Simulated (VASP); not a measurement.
# Pb in VASP: single point with PBE+D3(BJ)

Aim: the single point of Pb with PBE+D3(BJ).

Everything below comes from runs of VASP 6.6.1. Logs are shortened: lines on timing, memory, paths and dates and some standing lists are left out, and cuts for length are marked.

### Step 1. The cell of the first run

The cell holds a slab with vacuum, 3 atoms: a = 3.618 Å, b = 3.618 Å, c = 25.506 Å, α = 90.00°, β = 90.00°, γ = 120.00°.

### Step 2. Single point, PBE+D3(BJ)

Input file INCAR:

```
SYSTEM = Pb
PREC = Accurate ; ENCUT = 400
EDIFF = 1E-6 ; ISMEAR = 1
SIGMA = 0.1 ; LREAL = .FALSE.
LASPH = .TRUE. ; NELM = 120
ALGO = Normal ; ISIF = 2
LWAVE = .FALSE. ; LCHARG = .TRUE.
LDIPOL = .TRUE. ; IDIPOL = 3
DIPOL = 0.5 0.5 0.378 ; GGA = PE
IVDW = 12 ; LELF = .TRUE.
LVHAR = .TRUE. ; LVACPOTAV = .TRUE.
NBANDS = 28 ; GGA_COMPAT = .FALSE.
NELMDL = -8
```

Input file KPOINTS:

```
Automatic mesh
0
G
  12 12 1
  0 0 0
```

Input file POSCAR:

```
Pb
1.0
    3.6178544370      0.0000000000      0.0000000000
   -1.8089272185      3.1331538496      0.0000000000
    0.0000000000      0.0000000000     25.5061925756
Pb
3
Direct
    0.0000000000      0.0000000000      0.2744431565
    0.6666666667      0.3333333333      0.3766666859
    0.3333333333      0.6666666667      0.4835734854
```

Potentials or basis: VASP PAW PBE potentials, release 64 (Pb_d).

The run is started by

```
$ cat potpaw_PBE.64/Pb_d/POTCAR > POTCAR
$ mpirun -np 1 vasp_std > vasp.out
```

OUTCAR:

```text
SYSTEM = Pb
   PREC = Accurate
   ENCUT = 400
   EDIFF = 1E-6
   ISMEAR = 1
   LREAL = .FALSE.
   LASPH = .TRUE.
   NELM = 120
   ISIF = 2
   GGA = PE
   IVDW = 12
   NELMDL = -8
 IVDW          = 12

 ion  position               nearest neighbor table
   1  0.000  0.000  0.274-   2 3.34   2 3.34   2 3.34
   2  0.667  0.333  0.377-   1 3.34   1 3.34   1 3.34   3 3.43   3 3.43   3 3.43
   3  0.333  0.667  0.484-   2 3.43   2 3.43   2 3.43

  LATTYP: Found a hexagonal cell.
 ALAT       =     3.6178544370
 C/A-ratio  =     7.0500881171

  Lattice vectors:

 A1 = (   3.6178544370,   0.0000000000,   0.0000000000)
 A2 = (  -1.8089272185,   3.1331538496,   0.0000000000)
 A3 = (   0.0000000000,   0.0000000000,  25.5061925756)

Analysis of symmetry for initial positions (statically):
=====================================================================
 Subroutine PRICEL returns:
 Original cell was already a primitive cell.

 Routine SETGRP: Setting up the symmetry group for a
 hexagonal supercell.

 Subroutine GETGRP returns: Found  6 space group operations
 (whereof  6 operations were pure point group operations)
 out of a pool of 24 trial point group operations.

The static configuration has the point symmetry C_3v.

Analysis of symmetry for dynamics (positions and initial velocities):
=====================================================================
 Subroutine PRICEL returns:
 Original cell was already a primitive cell.

 Routine SETGRP: Setting up the symmetry group for a
 hexagonal supercell.

 Subroutine GETGRP returns: Found  6 space group operations
 (whereof  6 operations were pure point group operations)
 out of a pool of 24 trial point group operations.

The dynamic configuration has the point symmetry C_3v.

 Subroutine INISYM returns: Found  6 space group operations
 (whereof  6 operations are pure point group operations),
 and found     1 'primitive' translations

----------------------------------------------------------------------------------------

                                     Primitive cell

  volume of cell :     289.1202

  direct lattice vectors                    reciprocal lattice vectors
     3.617854437  0.000000000  0.000000000     0.276406919  0.159583609  0.000000000
    -1.808927219  3.133153850  0.000000000     0.000000000  0.319167219  0.000000000
     0.000000000  0.000000000 25.506192576     0.000000000  0.000000000  0.039206165

  length of vectors
     3.617854437  3.617854437 25.506192576     0.319167219  0.319167219  0.039206165

  position of ions in fractional coordinates (direct lattice)
     0.000000000  0.000000000  0.274443156
     0.666666667  0.333333333  0.376666686
     0.333333333  0.666666667  0.483573485

  ion indices of the primitive-cell ions
   primitive index   ion index
                 1           1
                 2           2
                 3           3

----------------------------------------------------------------------------------------

 KPOINTS: Automatic mesh

Automatic generation of k-mesh.
 Grid dimensions read from file:
 generate k-points for:   12   12    1

 Generating k-lattice:

  Cartesian coordinates                     Fractional coordinates (reciprocal lattice)
     0.023033910  0.013298634  0.000000000     0.083333333  0.000000000  0.000000000
     0.000000000  0.026597268  0.000000000     0.000000000  0.083333333  0.000000000
     0.000000000  0.000000000  0.039206165     0.000000000  0.000000000  1.000000000

  Length of vectors
     0.026597268  0.026597268  0.039206165

  Shift w.r.t. Gamma in fractional coordinates (k-lattice)
     0.000000000  0.000000000  0.000000000

 Subroutine IBZKPT returns following result:
 ===========================================

 Found     19 irreducible k-points:

 Following reciprocal coordinates:
            Coordinates               Weight
  0.000000  0.000000  0.000000      1.000000
  0.083333  0.000000  0.000000      6.000000
  0.166667 -0.000000  0.000000      6.000000
  0.250000 -0.000000  0.000000      6.000000
  0.333333 -0.000000  0.000000      6.000000
  0.416667 -0.000000  0.000000      6.000000
[... 11 lines left out ...]
  0.333333  0.250000  0.000000     12.000000
  0.333333  0.333333  0.000000      2.000000
   k-points           NKPTS =     19   k-points in BZ     NKDIM =     19   number of bands    NBANDS=     28
   number of dos      NEDOS =    301   number of ions     NIONS =      3
   total plane-waves  NPLWV =  96768
   dimension x,y,z NGX =    24 NGY =   24 NGZ =  168
   dimension x,y,z NGXF=    48 NGYF=   48 NGZF=  336
   ions per type =               3
   NGX,Y,Z   is equivalent  to a cutoff of  11.03, 11.03, 10.95 a.u.
   NGXF,Y,Z  is equivalent  to a cutoff of  22.06, 22.06, 21.90 a.u.
 SYSTEM =  Pb
   PREC   = accura    normal or accurate (medium, high low for compatibility)
   ISTART =      0    job   : 0-new  1-cont  2-samecut
   ICHARG =      2    charge: 1-file 2-atom 10-const
   ISPIN  =      1    spin polarized calculation?
   LNONCOLLINEAR =      F non collinear calculations
   LSORBIT =      F    spin-orbit coupling
   LASPH  =      T    aspherical Exc in radial PAW
   ENCUT  =  400.0 eV  29.40 Ry    5.42 a.u.   5.90  5.90 41.59*2*pi/ulx,y,z
   NELM   =    120;   NELMIN=  2; NELMDL= -8     # of ELM steps
   EDIFF  = 0.1E-05   stopping-criterion for ELM
   LREAL  =      F    real-space projection
   EDIFFG = 0.1E-04   stopping-criterion for IOM
   NSW    =      0    number of steps for IOM
   IBRION =     -1    ionic relax: 0-MD 1-quasi-New 2-CG
   NFREE  =      0    steps in history (QN), initial steepest desc. (CG)
   ISIF   =      2    stress and relaxation
   ISYM   =      2    0-nonsym 1-usesym 2-fastsym
   POTIM  = 0.5000    time-step for ionic-motion
   TEBEG  =    0.0;   TEEND  =   0.0 temperature during run
   PSTRESS=    0.0 pullay stress
   NELECT =      42.0000    total number of electrons
   NUPDOWN=      -1.0000    fix difference up-down
   EMIN   =  10.00;   EMAX   =-10.00  energy-range for DOS
   EFERMI =   0.00;   METHOD = LEGACY
   ISMEAR =     1;   SIGMA  =   0.10  broadening in eV -4-tet -1-fermi 0-gaus
   EFERMI_NEDOS =   21; number of points for ismear=-14 and -15
   IALGO  =     38    algorithm
   IMIX   =      4    mixing-type and parameters
     AMIX     =   0.40;   BMIX     =  1.00
     AMIX_MAG =   1.60;   BMIX_MAG =  1.00
  volume/ion in A,a.u.               =      96.37       650.36
  Fermi-wavevector in a.u.,A,eV,Ry     =   0.860594  1.626287 10.076781  0.740622
  Thomas-Fermi vector in A             =   1.978122
   LORBIT       =      0    0 simple, 1 ext, 2 COOP (PROOUT), +10 PAW based schemes
   GGA     = PE    functional components
   LHFCALC =     F    Hartree Fock is set to
   AEXX    =    0.0000 exact exchange contribution
   IVDW    =    12    specifies the selected vdW correction
   LEPSILON=     F    determine dielectric tensor
   LRPA    =     F    only Hartree local field effects (RPA)
 non-spin polarized calculation
 Methfessel and Paxton  Order N= 1 SIGMA  =   0.10
  energy-cutoff  :      400.00
  volume of cell :      289.12
 maximum number of plane-waves:      5284
 NGX is ok and might be reduce to    24

 dipolmoment           0.000000      0.000000      0.022682 electrons x Angstroem

 number of electron      41.9999963 magnetization

 dipolmoment           0.000000      0.000000     -0.003632 electrons x Angstroem

 Free energy of the ion-electron system (eV)
  ---------------------------------------------------
  ext. energy  EPLUGINS =         0.00000000
  ---------------------------------------------------
  free energy    TOTEN  =       -10.22766493 eV

  energy without entropy =      -10.22591261  energy(sigma->0) =      -10.22708082

 E-fermi :  -0.2053     XC(G=0):  -3.8273

 val. band max:       -0.2292640554   @ k =   0.1667   0.0833   0.0000
 cond. band min:      -0.2046311265   @ k =   0.3333   0.2500   0.0000
 fundamental gap:      0.0246329288
 Fermi energy:        -0.2052603204

 k-point     1 :       0.0000    0.0000    0.0000
  band No.  band energies     occupation
      1     -17.2510      2.00000
      2     -17.2308      2.00000
      3     -17.2093      2.00000
      4     -17.2093      2.00000
      5     -17.1751      2.00000
      6     -17.1751      2.00000
[... 20 lines left out ...]
     27       5.3854      0.00000
     28       5.6083      0.00000

 k-point     2 :       0.0833    0.0000    0.0000
  band No.  band energies     occupation
      1     -17.2456      2.00000
      2     -17.2337      2.00000
      3     -17.2036      2.00000
      4     -17.2029      2.00000
      5     -17.1794      2.00000
      6     -17.1655      2.00000
[... 20 lines left out ...]
     27       4.5792      0.00000
     28       5.3632      0.00000

 k-point     3 :       0.1667   -0.0000    0.0000
  band No.  band energies     occupation
      1     -17.2509      2.00000
      2     -17.2316      2.00000
      3     -17.1940      2.00000
      4     -17.1929      2.00000
      5     -17.1847      2.00000
      6     -17.1620      2.00000
[... 20 lines left out ...]
     27       4.3183      0.00000
     28       4.4971      0.00000

 k-point     4 :       0.2500   -0.0000    0.0000
  band No.  band energies     occupation
      1     -17.2707      2.00000
      2     -17.2382      2.00000
      3     -17.1970      2.00000
      4     -17.1920      2.00000
      5     -17.1900      2.00000
      6     -17.1567      2.00000
[... 423 lines left out ...]
     27       4.1382      0.00000
     28       5.4505      0.00000

 k-point    18 :       0.3333    0.2500    0.0000
  band No.  band energies     occupation
      1     -17.2643      2.00000
      2     -17.2447      2.00000
      3     -17.2188      2.00000
      4     -17.1834      2.00000
      5     -17.1716      2.00000
      6     -17.1500      2.00000
[... 20 lines left out ...]
     27       3.5693      0.00000
     28       5.7589      0.00000

 k-point    19 :       0.3333    0.3333    0.0000
  band No.  band energies     occupation
      1     -17.2550      2.00000
      2     -17.2430      2.00000
      3     -17.2367      2.00000
      4     -17.1706      2.00000
      5     -17.1478      2.00000
      6     -17.1468      2.00000
[... 20 lines left out ...]
     27       2.9355      0.00000
     28       6.2948      0.00000

------------------------ aborting loop because EDIFF is reached ----------------------------------------

 Edisp (eV)   -0.84545

 E8    (eV) :    -0.4463

  FORCE on cell =-STRESS in cart. coord.  units (eV):
  Direction    XX          YY          ZZ          XY          YZ          ZX
  --------------------------------------------------------------------------------------
  -------------------------------------------------------------------------------------
  Total      -0.67734    -0.67734    -0.86071    -0.00000     0.00000     0.00000
  in kB      -3.75354    -3.75354    -4.76970    -0.00000     0.00000     0.00000
  external pressure =       -4.09 kB  Pullay stress =        0.00 kB

 VOLUME and BASIS-vectors are now :
 -----------------------------------------------------------------------------
  energy-cutoff  :      400.00
  volume of cell :      289.12
      direct lattice vectors                 reciprocal lattice vectors
     3.617854437  0.000000000  0.000000000     0.276406919  0.159583609  0.000000000
    -1.808927219  3.133153850  0.000000000     0.000000000  0.319167219  0.000000000
     0.000000000  0.000000000 25.506192576     0.000000000  0.000000000  0.039206165

 POSITION                                       TOTAL-FORCE (eV/Angst)
 -----------------------------------------------------------------------------------
      0.00000      0.00000      7.00000         0.000000     -0.000000      0.079577
      1.80893      1.04438      9.60733        -0.000000      0.000000      0.138063
     -0.00000      2.08877     12.33412        -0.000000      0.000000     -0.217640
 -----------------------------------------------------------------------------------
    total drift:                                0.000000      0.000000     -0.001173

  FREE ENERGIE OF THE ION-ELECTRON SYSTEM (eV)
  ---------------------------------------------------
  free  energy   TOTEN  =       -11.0731113832 eV

  energy  without entropy=      -11.0713590625  energy(sigma->0) =      -11.07252728

 vacuum level on the upper side and lower side of the slab         3.384         3.442
```

Wall time 2.5 min (1 thread of Intel Xeon 8481C, shared host); peak memory 0.31 GiB.

Results:

* Free energy: -11.0731 eV
* Largest force: 0.218 eV/Å
* Band gap on the k mesh: zero (bands 21 and 22 overlap by 3.58 eV)
* Dispersion energy per atom: -0.282 eV

Forces on the atoms (eV/Å):
```
Pb   0.000  0.000  0.080
Pb   0.000  0.000  0.138
Pb   0.000  0.000 -0.218
```

Levels at points of the mesh, in eV from the Fermi level:
| k point | band 17 | band 18 | band 19 | band 20 | band 21 | band 22 | band 23 | band 24 | band 25 | band 26 |
| --- | --- | --- | --- | --- | --- | --- | --- | --- | --- | --- |
| (0.00, 0.00, 0.00) | -9.99 | -8.15 | -2.73 | 0.04 | 2.66 | 3.39 | 4.03 | 4.18 | 4.98 | 4.98 |
| (0.50, 0.00, 0.00) | -7.69 | -6.93 | -3.53 | -2.33 | -2.09 | 1.21 | 1.55 | 1.91 | 3.26 | 3.69 |

Caveat: spin-orbit coupling is left out, which moves the levels of the heavy elements.

The gap in the log of VASP goes by the Fermi energy; the results here count the filled bands.